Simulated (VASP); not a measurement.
# Mg7CoO8 (a cell with a defect) in VASP: single point with LDA+U

Aim: the single point of Mg7CoO8 (a cell with a defect) with LDA+U.

Program: VASP 6.6.1. These are calculated values, not measurements. Logs are shortened: lines on timing, memory, paths and dates and some standing lists are left out, and cuts for length are marked.

## Step 1: The cell of the first run

The cell holds a defect, 16 atoms: a = 6.149 Å, b = 6.149 Å, c = 6.149 Å, α = 60.00°, β = 60.00°, γ = 60.00°.

## Step 2: Single point, LDA+U

INCAR

```
SYSTEM = Mg7CoO8
ALGO = Normal
EDIFF = 1E-6
ENCUT = 520
ISIF = 2
ISMEAR = 0
LASPH = .True.
LCHARG = .False.
LDAU = .True.
LDAUJ = 0 0 0
LDAUL = -1 2 -1
LDAUPRINT = 1
LDAUTYPE = 2
LDAUU = 0 3.2 0
LMAXMIX = 4
LREAL = Auto
LWAVE = .False.
NBANDS = 50
NELM = 150
PREC = Accurate
SIGMA = 0.01
```

KPOINTS

```
k-points
0
Gamma
  2 2 2
  0 0 0
```

POSCAR

```
Mg7CoO8
1.0
    0.0000000000      4.3481000000      4.3481000000
    4.3481000000      0.0000000000      4.3481000000
    4.3481000000      4.3481000000      0.0000000000
Mg Co O
7 1 8
Direct
    0.9878010300      0.0057530400      0.9997875400
    0.0118038800      0.9804527600      0.5056642300
    0.9940867800      0.4995929100      0.5018981300
    0.4854816700      0.0118115900      0.0032462600
    0.5000057000      0.0016869000      0.4901239900
    0.4926855500      0.5014766500      0.9922720000
    0.5042112800      0.4837419100      0.5051861700
    0.9925552600      0.4956245300      0.0071453000
    0.2465326700      0.2464134700      0.2544617500
    0.2505876800      0.2420425700      0.7473136800
    0.2398825400      0.7674873200      0.2447471300
    0.2519085200      0.7454308000      0.7508721200
    0.7450322800      0.2540688200      0.2419650800
    0.7568658400      0.2451120500      0.7499844900
    0.7513899700      0.7565027500      0.2479999100
    0.7497856600      0.7444421100      0.7378618100
```

Potentials or basis: VASP PAW LDA potentials, release 64 (Mg, Co, O).

The run is started by

```sh
> cat potpaw_LDA.64/Mg/POTCAR potpaw_LDA.64/Co/POTCAR potpaw_LDA.64/O/POTCAR > POTCAR
> mpirun -np 1 vasp_std > vasp.out
```

OUTCAR:

```text
SYSTEM = Mg7CoO8
   EDIFF = 1E-6
   ENCUT = 520
   ISIF = 2
   ISMEAR = 0
   LASPH = .True.
   LREAL = Auto
   NELM = 150
   PREC = Accurate

 ion  position               nearest neighbor table
   1  0.988  0.006  1.000-  14 2.09  15 2.11  13 2.13  11 2.16  10 2.17  12 2.22   5 3.01   2 3.05
                             6 3.05   3 3.05   8 3.05   4 3.06   4 3.09   8 3.10   3 3.10   6 3.10
   2  0.012  0.980  0.506-  11 2.07  12 2.11  16 2.17   9 2.18  14 2.21  13 2.31   4 3.01   5 3.02
                             3 3.02   8 3.03   7 3.04   1 3.05   7 3.11   1 3.11   8 3.12   3 3.13
   3  0.994  0.500  0.502-  16 2.09  14 2.14  15 2.16   9 2.18  10 2.18  11 2.23   2 3.02   1 3.05
                             6 3.05   7 3.05   8 3.06   5 3.06   5 3.09   8 3.09   7 3.10   1 3.10
   4  0.485  0.012  0.003-   9 2.11  11 2.13  10 2.14  14 2.20  15 2.22  16 2.32   7 2.98   6 3.00
                             8 3.00   2 3.01   5 3.01   1 3.06   1 3.09   5 3.14   8 3.15   6 3.15
   5  0.500  0.002  0.490-  15 2.12   9 2.13  13 2.16  16 2.16  10 2.16  12 2.19   1 3.01   4 3.01
                             2 3.02   7 3.02   3 3.06   6 3.07   6 3.08   3 3.09   7 3.13   2 3.13
   6  0.493  0.501  0.992-  12 2.10  14 2.17  16 2.17   9 2.18  13 2.18  11 2.26   4 3.00   7 3.02
                             1 3.05   8 3.05   3 3.05   5 3.07   5 3.08   3 3.10   8 3.10   1 3.10
   7  0.504  0.484  0.505-  13 2.15  10 2.15  14 2.16  12 2.21  15 2.26  11 2.29   4 2.98   6 3.02
                             5 3.02   8 3.03   2 3.04   3 3.05   3 3.10   2 3.11   8 3.12   5 3.13
   8  0.993  0.496  0.007-  13 2.13   9 2.18  15 2.18  12 2.21  16 2.23  10 2.23   4 3.00   7 3.03
                             2 3.03   6 3.05   1 3.05   3 3.06   3 3.09   1 3.10   6 3.10   7 3.12
   9  0.247  0.246  0.254-   4 2.11   5 2.13   3 2.18   2 2.18   8 2.18   6 2.18
  10  0.251  0.242  0.747-   4 2.14   7 2.15   5 2.16   1 2.17   3 2.18   8 2.23
  11  0.240  0.767  0.245-   2 2.07   4 2.13   1 2.16   3 2.23   6 2.26   7 2.29
  12  0.252  0.745  0.751-   6 2.10   2 2.11   5 2.19   7 2.21   8 2.21   1 2.22
  13  0.745  0.254  0.242-   8 2.13   1 2.13   7 2.15   5 2.16   6 2.18   2 2.31
  14  0.757  0.245  0.750-   1 2.09   3 2.14   7 2.16   6 2.17   4 2.20   2 2.21
  15  0.751  0.757  0.248-   1 2.11   5 2.12   3 2.16   8 2.18   4 2.22   7 2.26
  16  0.750  0.744  0.738-   3 2.09   5 2.16   2 2.17   6 2.17   8 2.23   4 2.32

  LATTYP: Found a face centered cubic cell.
 ALAT       =     8.6962000000

  Lattice vectors:

 A1 = (   0.0000000000,   4.3481000000,   4.3481000000)
 A2 = (   4.3481000000,   0.0000000000,   4.3481000000)
 A3 = (   4.3481000000,   4.3481000000,   0.0000000000)

Analysis of symmetry for initial positions (statically):
=====================================================================
 Subroutine PRICEL returns:
 Original cell was already a primitive cell.

 Routine SETGRP: Setting up the symmetry group for a
 face centered cubic supercell.

 Subroutine GETGRP returns: Found  1 space group operations
 (whereof  1 operations were pure point group operations)
 out of a pool of 48 trial point group operations.

The static configuration has the point symmetry C_1 .

Analysis of symmetry for dynamics (positions and initial velocities):
=====================================================================
 Subroutine PRICEL returns:
 Original cell was already a primitive cell.

 Routine SETGRP: Setting up the symmetry group for a
 face centered cubic supercell.

 Subroutine GETGRP returns: Found  1 space group operations
 (whereof  1 operations were pure point group operations)
 out of a pool of 48 trial point group operations.

The dynamic configuration has the point symmetry C_1 .

 Subroutine INISYM returns: Found  1 space group operations
 (whereof  1 operations are pure point group operations),
 and found     1 'primitive' translations

----------------------------------------------------------------------------------------

                                     Primitive cell

  volume of cell :     164.4101

  direct lattice vectors                    reciprocal lattice vectors
     0.000000000  4.348100000  4.348100000    -0.114992755  0.114992755  0.114992755
     4.348100000  0.000000000  4.348100000     0.114992755 -0.114992755  0.114992755
     4.348100000  4.348100000  0.000000000     0.114992755  0.114992755 -0.114992755

  length of vectors
[... 102 lines left out ...]
   TEBEG  =    0.0;   TEEND  =   0.0 temperature during run
   PSTRESS=    0.0 pullay stress
   NELECT =      71.0000    total number of electrons
   NUPDOWN=      -1.0000    fix difference up-down
   EMIN   =  10.00;   EMAX   =-10.00  energy-range for DOS
   EFERMI =   0.00;   METHOD = LEGACY
   ISMEAR =     0;   SIGMA  =   0.01  broadening in eV -4-tet -1-fermi 0-gaus
   EFERMI_NEDOS =   21; number of points for ismear=-14 and -15
   IALGO  =     38    algorithm
   IMIX   =      4    mixing-type and parameters
     AMIX     =   0.40;   BMIX     =  1.00
     AMIX_MAG =   1.60;   BMIX_MAG =  1.00
  volume/ion in A,a.u.               =      10.28        69.34
  Fermi-wavevector in a.u.,A,eV,Ry     =   1.237423  2.338390 20.833445  1.531215
  Thomas-Fermi vector in A             =   2.371990
   LORBIT       =      0    0 simple, 1 ext, 2 COOP (PROOUT), +10 PAW based schemes
 LDA+U is selected, type is set to LDAUTYPE =  2
   angular momentum for each species LDAUL =    -1    2   -1
   U (eV)           for each species LDAUU =   0.0  3.2  0.0
   J (eV)           for each species LDAUJ =   0.0  0.0  0.0
   GGA     = CA    functional components
   LHFCALC =     F    Hartree Fock is set to
   AEXX    =    0.0000 exact exchange contribution
   IVDW    =     0    specifies the selected vdW correction
   LEPSILON=     F    determine dielectric tensor
   LRPA    =     F    only Hartree local field effects (RPA)
 non-spin polarized calculation
 Gauss-broadening in eV      SIGMA  =   0.01
  energy-cutoff  :      520.00
  volume of cell :      164.41
 maximum number of plane-waves:      4477
 NGX is ok and might be reduce to    48
   NGX = 23   NGY = 23   NGZ = 23

atom =   8  type =  2  l = 2

 onsite density matrix

spin component  1

  0.9478  0.0004  0.0038  0.0003  0.0082
  0.0004  0.9503 -0.0115  0.0002 -0.0022
  0.0038 -0.0115  0.3557  0.0060 -0.0069
  0.0003  0.0002  0.0060  0.9502 -0.0069
  0.0082 -0.0022 -0.0069 -0.0069  0.4701

spin component  2

  0.9478  0.0004  0.0038  0.0003  0.0082
  0.0004  0.9503 -0.0115  0.0002 -0.0022
  0.0038 -0.0115  0.3557  0.0060 -0.0069
  0.0003  0.0002  0.0060  0.9502 -0.0069
  0.0082 -0.0022 -0.0069 -0.0069  0.4701

 occupancies and eigenvectors

  o =  0.3550  v =  0.0072 -0.0195 -0.9980  0.0094 -0.0598  0.0000  0.0000  0.0000  0.0000  0.0000      0.0000  0.0000  0.0000  0.0000  0.0000  0.0000  0.0000  0.0000  0.0000  0.0000
  o =  0.3550  v =  0.0000  0.0000  0.0000  0.0000  0.0000  0.0072 -0.0195 -0.9980  0.0094 -0.0598      0.0000  0.0000  0.0000  0.0000  0.0000  0.0000  0.0000  0.0000  0.0000  0.0000
  o =  0.4703  v = -0.0168  0.0031 -0.0598  0.0152  0.9979  0.0000  0.0000  0.0000  0.0000  0.0000      0.0000  0.0000  0.0000  0.0000  0.0000  0.0000  0.0000  0.0000  0.0000  0.0000
  o =  0.4703  v =  0.0000  0.0000  0.0000  0.0000  0.0000 -0.0168  0.0031 -0.0598  0.0152  0.9979      0.0000  0.0000  0.0000  0.0000  0.0000  0.0000  0.0000  0.0000  0.0000  0.0000
  o =  0.9479  v =  0.9930 -0.0900  0.0071 -0.0736  0.0185  0.0000  0.0000  0.0000  0.0000  0.0000      0.0000  0.0000  0.0000  0.0000  0.0000  0.0000  0.0000  0.0000  0.0000  0.0000
  o =  0.9479  v =  0.0000  0.0000  0.0000  0.0000  0.0000  0.9930 -0.0900  0.0071 -0.0736  0.0185      0.0000  0.0000  0.0000  0.0000  0.0000  0.0000  0.0000  0.0000  0.0000  0.0000
  o =  0.9503  v =  0.0000  0.0000  0.0000  0.0000  0.0000  0.0333 -0.3868  0.0172  0.9213 -0.0112      0.0000  0.0000  0.0000  0.0000  0.0000  0.0000  0.0000  0.0000  0.0000  0.0000
  o =  0.9503  v =  0.0333 -0.3868  0.0172  0.9213 -0.0112  0.0000  0.0000  0.0000  0.0000  0.0000      0.0000  0.0000  0.0000  0.0000  0.0000  0.0000  0.0000  0.0000  0.0000  0.0000
  o =  0.9506  v =  0.0000  0.0000  0.0000  0.0000  0.0000  0.1117  0.9175 -0.0131  0.3813 -0.0076      0.0000  0.0000  0.0000  0.0000  0.0000  0.0000  0.0000  0.0000  0.0000  0.0000
  o =  0.9506  v =  0.1117  0.9175 -0.0131  0.3813 -0.0076  0.0000  0.0000  0.0000  0.0000  0.0000      0.0000  0.0000  0.0000  0.0000  0.0000  0.0000  0.0000  0.0000  0.0000  0.0000

 number of electron      71.0000002 magnetization

 Free energy of the ion-electron system (eV)
  ---------------------------------------------------
  ext. energy  EPLUGINS =         0.00000000
  ---------------------------------------------------
  free energy    TOTEN  =      -104.53075979 eV

  energy without entropy =     -104.52936152  energy(sigma->0) =     -104.53006066

 E-fermi :   5.2834     XC(G=0): -11.3095

 val. band max:        5.2821285060   @ k =   0.5000   0.5000   0.5000
 cond. band min:       5.2846079226   @ k =   0.0000   0.0000   0.5000
 fundamental gap:      0.0024794166
 Fermi energy:         5.2833539644

 k-point     1 :       0.0000    0.0000    0.0000
  band No.  band energies     occupation
      1     -14.1852      2.00000
      2     -13.1518      2.00000
      3     -13.1370      2.00000
      4     -13.0589      2.00000
      5     -13.0200      2.00000
      6     -12.8952      2.00000
[... 389 lines left out ...]
     46      13.0965      0.00000
     47      13.1978      0.00000
 [bands above 47 left out]

------------------------ aborting loop because EDIFF is reached ----------------------------------------

  FORCE on cell =-STRESS in cart. coord.  units (eV):
  Direction    XX          YY          ZZ          XY          YZ          ZX
  --------------------------------------------------------------------------------------
  -------------------------------------------------------------------------------------
  Total      -20.8905958    -21.2536186    -22.6558866      0.1015257     -0.0636705      0.0196844
  in kB     -203.5789372   -207.1165955   -220.7817027      0.9893684     -0.6204688      0.1918249
  external PRESSURE =    -210.4924118 kB  Pullay stress =       0.0000000 kB

 VOLUME and BASIS-vectors are now :
 -----------------------------------------------------------------------------
  energy-cutoff  :      520.00
  volume of cell :      164.41
      direct lattice vectors                 reciprocal lattice vectors
     0.000000000  4.348100000  4.348100000    -0.114992755  0.114992755  0.114992755
     4.348100000  0.000000000  4.348100000     0.114992755 -0.114992755  0.114992755
     4.348100000  4.348100000  0.000000000     0.114992755  0.114992755 -0.114992755

 POSITION                                       TOTAL-FORCE (eV/Angst)
 -----------------------------------------------------------------------------------
      4.37219      8.64223      4.32007        -0.166287      0.428278      0.211664
      6.46179      2.25000      4.31443         0.206344     -0.351580     -0.125334
      4.35458      6.50469      6.49467        -0.062287      0.006607      0.186367
      0.06547      2.12504      2.16228        -0.569346      0.116872     -0.308248
      2.13844      4.30518      2.18141         0.173011      0.369353     -0.137078
      6.49497      6.45674      4.32272         0.392132      0.193869      0.342563
[... 8 lines left out ...]
      4.36768      4.34545      6.55647        -0.451835     -0.152319     -0.446650
      6.44521      6.46844      6.49705         0.420050      0.526699      0.095740
 -----------------------------------------------------------------------------------
    total drift:                               -0.005682      0.008752     -0.006296

  FREE ENERGIE OF THE ION-ELECTRON SYSTEM (eV)
  ---------------------------------------------------
  free  energy   TOTEN  =      -104.5307597919 eV

  energy  without entropy=     -104.5293615241  energy(sigma->0) =     -104.53006066
```

Wall time 91 s (1 thread of Intel Xeon 6975P-C (Granite Rapids), shared host); peak memory 0.28 GiB.

Results:

```yaml
Free_energy: -104.5308 eV
Pressure: -21.0 GPa
Largest_force: 0.680 eV/Å
```

Forces on the atoms (eV/Å):
```
Mg  -0.166  0.428  0.212
Mg   0.206 -0.352 -0.125
Mg  -0.062  0.007  0.186
Mg  -0.569  0.117 -0.308
Mg   0.173  0.369 -0.137
Mg   0.392  0.194  0.343
Mg   0.051 -0.377  0.283
Co  -0.120 -0.272  0.140
O    0.038 -0.364  0.193
O    0.395 -0.050  0.355
O   -0.443  0.450 -0.246
O   -0.186 -0.099 -0.636
O    0.331  0.081  0.471
O   -0.008 -0.508 -0.379
O   -0.452 -0.152 -0.447
O    0.420  0.527  0.096
```

Levels at points of the mesh, in eV from the Fermi level:
```csv
k point,band 31,band 32,band 33,band 34,band 35,band 36,band 37,band 38,band 39,band 40
"(0.00, 0.00, 0.00)",-2.91,-2.89,-2.32,-2.29,-2.17,0.17,0.25,0.88,4.33,4.33
"(0.50, 0.00, 0.00)",-3.20,-3.17,-2.26,-2.18,-2.07,0.03,0.09,3.25,3.26,5.79
"(0.00, 0.50, 0.00)",-3.19,-3.15,-2.26,-2.19,-2.07,0.02,0.09,3.19,3.33,5.78
"(0.00, 0.00, 0.50)",-3.21,-3.17,-2.27,-2.18,-2.06,0.00,0.11,3.24,3.27,5.75
"(0.50, 0.50, 0.50)",-3.20,-3.16,-2.28,-2.17,-2.06,0.00,0.08,3.18,3.35,5.81
"(0.50, 0.50, 0.00)",-3.37,-3.37,-2.24,-2.08,-2.06,-0.32,0.17,4.08,4.20,5.51
"(0.00, 0.50, 0.50)",-3.37,-3.34,-2.41,-2.07,-1.94,-0.37,0.24,4.10,4.13,5.48
"(0.50, 0.00, 0.50)",-3.41,-3.31,-2.39,-2.09,-1.93,-0.37,0.23,4.11,4.13,5.42
```

Eigenvalues of the final occupation matrices:
| site | spin | trace | eigenvalues |
| --- | --- | --- | --- |
| site 8 d | 1 | 3.67 | 0.35 0.47 0.95 0.95 0.95 |
| site 8 d | 2 | 3.67 | 0.35 0.47 0.95 0.95 0.95 |

Caveat: the k points lie up to 0.63 Å⁻¹ apart; an odd number of electrons without spin polarisation forces a metal; a magnetic or distorted state may lie lower; the run has no spin polarisation; U without spin polarisation on a metal has little footing.
